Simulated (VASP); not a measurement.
**Al: single point with PBE**

Al, a slab with vacuum:

```
Al
1.0
     1.46017    2.52910    0.00000
    -2.92035    0.00000    0.00000
     0.00000    0.00000   28.73315
Al
4
Direct
  0.00000 0.00000 0.53796
  0.66667 0.33333 0.61831
  0.33333 0.66667 0.69687
  0.00000 0.00000 0.77698
```

```
Program                : VASP 6.6.1
Task                   : single point
Functional             : PBE
Potentials or basis    : VASP PAW PBE potentials, release 64 (Al)
Cutoff                 : 400 eV
k mesh                 : 15 × 15 × 1
Occupations            : methfessel-paxton, width 0.1 eV
Spin                   : no spin polarisation
Dipole correction      : yes
Further INCAR settings : ALGO = Normal; EDIFF = 1e-06; NBANDS = 14; NELMDL = -8
```

The largest force is 0.051 eV/Å and the band gap on the k mesh is zero (bands 6 and 7 overlap by 1.91 eV).

Forces in eV/Å, atoms in the order of the input:
```
Al   0.000  0.000  0.039
Al   0.000  0.000 -0.051
Al   0.000  0.000  0.032
Al   0.000  0.000 -0.020
```

Levels at points of the mesh, in eV from the Fermi level:
```
           k point  band 2  band 3  band 4  band 5  band 6  band 7  band 8  band 9  band 10  band 11
(0.00, 0.00, 0.00)   -9.50   -7.86   -5.52   -3.12   -0.13    2.34    3.60    3.93     4.58     4.74
```

Wall time 2.2 min on 1 thread of Intel Xeon 8481C, on a shared host, peak memory 0.26 GiB.
